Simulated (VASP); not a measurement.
# Ni: single point with r2SCAN

The system is Ni.

```
Ni
1.0
     0.00000    1.73306    1.73306
     1.73306    0.00000    1.73306
     1.73306    1.73306    0.00000
Ni
1
Cartesian
  0.0000 0.0000 0.0000
```

```json
{
 "Program": "VASP 6.6.1",
 "Task": "single point",
 "Functional": "r2SCAN",
 "Potentials or basis": "VASP PAW PBE potentials, release 64 (Ni)",
 "Cutoff": "520 eV",
 "k mesh": "15 × 15 × 15",
 "Occupations": "fermi-dirac, width 0.3 eV",
 "Spin": "no spin polarisation"
}
```

- Pressure: 3.4 GPa
- Band gap on the k mesh: zero (band 5 reaches 9.77 eV, above the bottom of band 6 at 8.68 eV)

Levels at points of the mesh, in eV from the Fermi level:
```tsv
k point	band 2	band 3	band 4	band 5	band 6	band 7	band 8	band 9
(0.00, 0.00, 0.00)	-2.19	-2.19	-2.19	-1.05	-1.05	24.98	29.66	29.66
```

Wall time 22 s on 1 thread of Intel(R) Xeon(R) 6975P-C (Granite Rapids), on a shared host, peak memory 0.12 GiB.

Caveat: the PAW data sets were made with another functional, which shifts forces and pressure a little; the run has no spin polarisation. Spin polarisation is off, so any magnetic state and its effect on volume and gap are missing.
